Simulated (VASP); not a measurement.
The system is ThH.

```xyz
2
Lattice="0.0000 2.5615 2.5615 2.5615 0.0000 2.5615 2.5615 2.5615 0.0000" Properties=species:S:1:pos:R:3 pbc="T T T"
Th    2.5615    2.5615    2.5615
H     0.0000    0.0000    0.0000
```

Base run:

- Program: VASP 6.6.1
- Functional: PBEsol
- Potentials or basis: VASP PAW PBE potentials, release 64 (Th, H)
- Cutoff: 500 eV
- k mesh: 10 × 10 × 10
- Occupations: gaussian, width 0.05 eV
- Spin: no spin polarisation

Its results: band gap on the k mesh zero (an odd number of electrons rules out a gap without spin polarisation); pressure -0.3 GPa.

Question: The run is repeated on the same cell with these changes: k mesh from 10 × 10 × 10 to 6 × 6 × 6. What comes out?

Answer: Band gap on the k mesh zero (an odd number of electrons rules out a gap without spin polarisation); pressure 0.1 GPa.

Caveats: the PAW data sets were made with another functional, which shifts forces and pressure a little; spin-orbit coupling is left out, which moves the levels of the heavy elements; an odd number of electrons without spin polarisation forces a metal; a magnetic or distorted state may lie lower.

Time and hardware: of two timed runs behind this (PBEsol single point; inputs of 2 atoms), the shorter took 9.3 s of wall time and the longer 20 s, on one MPI rank of AMD EPYC 7R13 (Zen 3). Launch command: `mpirun -np 1 vasp_std > vasp.out`. The hosts were shared with other jobs, which can slow a run.
